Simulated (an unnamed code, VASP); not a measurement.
**Pt in VASP and in the unnamed code**

File POSCAR:

```
Pt
1.0
   -1.5821724000      1.5849819900      1.5846552900
    1.6029151900     -1.5797795700      1.6001956600
    1.5674823500      1.5650895200     -1.5794528700
Pt
1
Direct
    0.0000000000      0.0000000000      0.0000000000
```

INCAR.step1

```
SYSTEM = Pt
PREC = Accurate
ENCUT = 520
EDIFF = 1E-5
ISMEAR = -1
SIGMA = 0.05
LREAL = .FALSE.
LASPH = .TRUE.
NELM = 80
ALGO = Normal
ISIF = 2
LWAVE = .TRUE.
LCHARG = .FALSE.
NBANDS = 11
GGA = PE
```

Contents of INCAR.step2:

```
SYSTEM = Pt
PREC = Accurate
ENCUT = 520
EDIFF = 1E-6
ISMEAR = -1
SIGMA = 0.05
LREAL = .FALSE.
LASPH = .TRUE.
NELM = 80
ALGO = Normal
ISIF = 2
LWAVE = .FALSE.
LCHARG = .FALSE.
GGA = PE
LHFCALC = .TRUE.
AEXX = 0.25
HFSCREEN = 0.3
PRECFOCK = Normal
NBANDS = 11
ISTART = 1
```

KPOINTS

```
Automatic mesh
0
G
  6 6 6
  0 0 0
```

input

```
crystal:
  lattice:
    - [-1.5821724, 1.58498199, 1.58465529]
    - [1.60291519, -1.57977957, 1.60019566]
    - [1.56748235, 1.56508952, -1.57945287]
  atoms:
    - { symbol: Pt, position: [0.0, 0.0, 0.0] }
hamiltonian:
  xc: { exchange: pbe, correlation: pbe, exx: { coeff: 0.25, omega: 0.3 } }
  pseudopotentials: { kind: paw }
kpoints:
  mp_grid: { grid: [6, 6, 6] }
  band_path:
    path:
      - [[0.0, -0.5, 0.5], [0.0, 0.0, 0.0], [0.0, 0.5, 0.0]]
      - [[0.0, 0.0, 0.5], [0.0, 0.0, 0.0], [-0.5, 0.0, 0.0]]
      - [[-0.5, -0.5, 0.5], [0.0, 0.0, 0.0], [-0.5, 0.5, 0.0]]
      - [[-0.5, 0.0, 0.5], [0.0, 0.0, 0.0]]
    npoints: 4
scf:
  occupations: { method: fermi_dirac, width: 0.05 }
  n_extra_bands: 6
output:
  forces: true
  stress: true
  eigenvalues: true
  fatbands: false
  write_density: true
  write_potential: true
  elf: true
  volumetric_format: npy
```

Change from the starting cell: cell sheared at random, sigma 0.01, atoms nudged by 0.01 Å.

Alike in both runs: functional PBE-based screened hybrid with a share of 0.25 of exact exchange and HFSCREEN = 0.3; k mesh 6 × 6 × 6; occupations fermi-dirac, width 0.05 eV; no spin polarisation.

|  | VASP | unnamed code |
| --- | --- | --- |
| version | VASP 6.6.1 | unnamed code |
| potentials or method | VASP PAW PBE potentials, release 64 (Pt) | unnamed-code PAW |
| plane-wave cutoff (eV) | 520 | 420 |
| valence electrons in the cell | 10 | 18 |
| task | single point | band structure |

|  | VASP | unnamed code | unnamed code less VASP |
| --- | --- | --- | --- |
| gap on the k mesh at the Fermi level (eV) | none | none | - |
| pressure (GPa) | -7.9 | -8.2 | -0.26 |
| traceless stress, the component that is largest in VASP (GPa) | -2.41 | -2.42 | -0.013 |

VASP's potentials were made for PBE, not for PBE-based screened hybrid. A gap of «none» marks a metal or a gap that the smearing closes. The functional is the same, so the differences come from potentials, cutoffs and numerics. VASP's potentials hold 10 valence electrons a cell and the unnamed code's 18, so a difference there can come from the potentials and not from the codes.

The k mesh is coarse, so the values compare programs but aren't converged. Neither program's run includes spin-orbit coupling.

Run times:

|  | VASP | unnamed code |
| --- | --- | --- |
| wall time | not given | 33 s |
| run on | 1 core | 2 threads |
| processor | Intel Xeon 6975P-C (Granite Rapids) | AMD EPYC 7R13 (Zen 3) |
| GPUs | none | 1 NVIDIA H100 GPU |
| launch command | `mpirun -np 1 vasp_std > vasp.out` | not recorded |

Each run was timed once on a host shared with other jobs, which can slow it. A time includes anything else that the run computed. The unnamed code was a development build.
